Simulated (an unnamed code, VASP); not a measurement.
**Si8N in VASP and in the unnamed code**

File INCAR:

```
PREC = Accurate ; ENCUT = 1000
EDIFF = 1E-6 ; ISMEAR = 0
SIGMA = 0.05 ; LREAL = Auto
LASPH = T ; NELM = 120
ALGO = Normal ; ISIF = 2
LWAVE = F ; LCHARG = F
LDIPOL = T ; IDIPOL = 3
DIPOL = 0.5 0.5 0.306 ; GGA = PE
NBANDS = 52 ; GGA_COMPAT = F
NELMDL = -8
```

The input KPOINTS:

```
regular mesh
0
Gamma
  4 4 1
```

Contents of POSCAR:

```
Si8N
1.0
    7.7021642883      0.0000000000      0.0000000000
    0.0000000000      6.3646813592      0.0000000000
    0.0000000000      0.0000000000     22.2525434180
Si N
16 2
Direct
    0.0000000000      0.9370679227      0.1797547330
    0.5000000000      0.9370679227      0.1797547330
    0.0000000000      0.5629320773      0.1797547330
    0.5000000000      0.5629320773      0.1797547330
    0.2500000000      0.4370679227      0.2297135909
    0.7500000000      0.4370679227      0.2297135909
    0.2500000000      0.0629320773      0.2297135909
    0.7500000000      0.0629320773      0.2297135909
    0.2500000000      0.9333044641      0.3302593493
    0.7500000000      0.9333044641      0.3302593493
    0.2500000000      0.5666955359      0.3302593493
    0.7500000000      0.5666955359      0.3302593493
    0.0000000000      0.4259907503      0.3708584346
    0.5000000000      0.4259907503      0.3708584346
    0.0000000000      0.0740092497      0.3708584346
    0.5000000000      0.0740092497      0.3708584346
    0.0000000000      0.3395763693      0.5326376943
    0.0000000000      0.5124051314      0.5326376943
```

Input for the unnamed code:

```yaml
crystal:
  lattice:
    - [7.7021642883, 0.0, 0.0]
    - [0.0, 6.3646813592, 0.0]
    - [0.0, 0.0, 22.252543418]
  atoms:
    - { symbol: Si, position: [0.0, 0.9370679227, 0.179754733] }
    - { symbol: Si, position: [0.5, 0.9370679227, 0.179754733] }
    - { symbol: Si, position: [0.0, 0.5629320773, 0.179754733] }
    - { symbol: Si, position: [0.5, 0.5629320773, 0.179754733] }
    - { symbol: Si, position: [0.25, 0.4370679227, 0.2297135909] }
    - { symbol: Si, position: [0.75, 0.4370679227, 0.2297135909] }
    - { symbol: Si, position: [0.25, 0.0629320773, 0.2297135909] }
    - { symbol: Si, position: [0.75, 0.0629320773, 0.2297135909] }
    - { symbol: Si, position: [0.25, 0.9333044641, 0.3302593493] }
    - { symbol: Si, position: [0.75, 0.9333044641, 0.3302593493] }
    - { symbol: Si, position: [0.25, 0.5666955359, 0.3302593493] }
    - { symbol: Si, position: [0.75, 0.5666955359, 0.3302593493] }
    - { symbol: Si, position: [0.0, 0.4259907503, 0.3708584346] }
    - { symbol: Si, position: [0.5, 0.4259907503, 0.3708584346] }
    - { symbol: Si, position: [0.0, 0.0740092497, 0.3708584346] }
    - { symbol: Si, position: [0.5, 0.0740092497, 0.3708584346] }
    - { symbol: "N", position: [0.0, 0.3395763693, 0.5326376943] }
    - { symbol: "N", position: [0.0, 0.5124051314, 0.5326376943] }
basis:
  ecutwfc: 420
kpoints:
  mp_grid: { grid: [4, 4, 1] }
hamiltonian:
  xc: pbe
  pseudopotentials: { kind: paw, paw: { folder: soft_1 } }
scf:
  occupations: { method: gaussian, width: 0.05 }
output:
  forces: true
  eigenvalues: true
  write_density: true
  write_potential: true
  elf: true
  volumetric_format: npy
efield:
  axis: 3
  dipole_correction: true
  ramp_width: 0.04
```

Alike in both runs: task single point; functional PBE; k mesh 4 × 4 × 1; occupations gaussian, width 0.05 eV; no spin polarisation.

|  | VASP | unnamed code |
| --- | --- | --- |
| version | VASP 6.6.1 | unnamed code |
| potentials or method | VASP PAW PBE potentials, release 64 (Si, N_h) | scalar-relativistic, plane waves, PAW |
| plane-wave cutoff (eV) | 1000 | 420 |
| valence electrons in the cell | 74 | 74 |

The unnamed code gave:

```
gap on the k mesh at the Fermi level (eV) : none
rms of the force components (eV/Å)        : 0.338
```

Q: What did VASP give for the same quantities?

A: gap on the k mesh at the Fermi level (eV): none; rms of the force components (eV/Å): 0.342.

Atom by atom the forces differ by 0.016 eV/Å (rms over components). A gap of «none» marks a metal or a gap that the smearing closes. The unnamed code's warnings: xc potential rough in thin density.

How long it took:

- unnamed code: 61 s of wall time on 1 thread of an Arm Neoverse V2, started by `dft run input.yaml --threads 1 --pin off --max-ram 3072MiB --backend cpu --events-out ev --progress --plain --runs-dir out`.

Each run was timed once on a host shared with other jobs, which can slow it. A run may also have computed things that aren't shown. The unnamed code was a development build.
